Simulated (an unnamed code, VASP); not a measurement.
# One calculation of La2O3, two programs

```
La O
1.0
     3.93078    0.00000    0.00000
    -1.96539    3.40415    0.00000
     0.00000    0.00000    6.11195
La O
2 3
Direct
  0.66667 0.33333 0.75376
  0.33333 0.66667 0.24624
  0.66667 0.33333 0.35411
  0.33333 0.66667 0.64589
  0.00000 0.00000 0.00000
```

Alike in both runs: task relaxation of cell and atoms; functional r2SCAN; k mesh 9 × 9 × 4; occupations gaussian, width 0.02 eV; no spin polarisation.

|  | VASP | unnamed code |
| --- | --- | --- |
| version | VASP 6.6.1 | unnamed code |
| potentials or method | VASP PAW PBE potentials, release 64 (La, O) | scalar-relativistic, plane waves, PAW |
| plane-wave cutoff (eV) | 600 | 500 |
| valence electrons in the cell | 40 | 40 |

The unnamed code gave:

```
gap on the k mesh at the Fermi level, each at its own relaxed structure (eV)  : 4.24
relaxed volume (Å³/atom)                                                      : 16.43
relaxed length of the cell vector where the two differ most in proportion (Å) : 6.126
```

Estimate VASP's values.

gap on the k mesh at the Fermi level, each at its own relaxed structure (eV): 4.26; relaxed volume (Å³/atom): 16.36; relaxed length of the cell vector where the two differ most in proportion (Å): 6.117.

VASP's potentials were made for PBE, not for r2SCAN.

Spin-orbit coupling is off throughout.

Cost of the runs:

- unnamed code: 19 s of wall time on 4 threads of an Intel Xeon Platinum 8488C (Sapphire Rapids), started by `dft run input.yaml --threads 4 --pin off --max-ram 12288MiB --backend cpu --events-out ev --progress --plain --runs-dir out`.

Each run was timed once on a shared host, so it is rough. The unnamed code's time covers its whole relaxation, of 7 steps. The unnamed code was a development build. These times show the scale of the cost.
